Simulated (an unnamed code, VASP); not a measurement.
## Two plane-wave programs on NbH

```
CELL_PARAMETERS angstrom
3.01697 0.00000 0.00000
-0.40677 2.98942 0.00000
-1.30510 -1.49471 2.27259
ATOMIC_POSITIONS crystal
Nb 0.00000 0.00000 0.00000
H 0.50000 0.50000 0.00000
```

Alike in both runs: task single point; functional LDA; k mesh 12 × 12 × 12; no spin polarisation.

|  | VASP | unnamed code |
| --- | --- | --- |
| version | VASP 6.6.1 | unnamed code |
| potentials or method | VASP PAW LDA potentials, release 64 (Nb_sv, H), cutoff 520 eV | plane waves, PAW |
| occupations | methfessel-paxton of order 1, width 0.1 eV | cold |
| valence electrons in the cell | 14 | 14 |

|  | VASP | unnamed code | unnamed code less VASP |
| --- | --- | --- | --- |
| gap on the k mesh at the Fermi level (eV) | none | none | - |
| pressure (GPa) | -10.8 | -10.7 | +0.16 |
| traceless stress, the component that is largest in VASP (GPa) | -0.59 | -0.61 | -0.024 |

LDA's correlation is that of Perdew and Zunger in VASP and of Perdew and Wang (1992) in the unnamed code. A gap of «none» marks a metal or a gap that the smearing closes. The unnamed code's warnings: force scf threshold loose, stress scf threshold loose.

Time and hardware:

- unnamed code: 1.4 s of wall time on 1 thread of an Intel Xeon 6975P-C (Granite Rapids).

Each run was timed once on a shared host, so it is rough. A time includes anything else that the run computed. The unnamed code was a development build. These times show the scale of the cost.
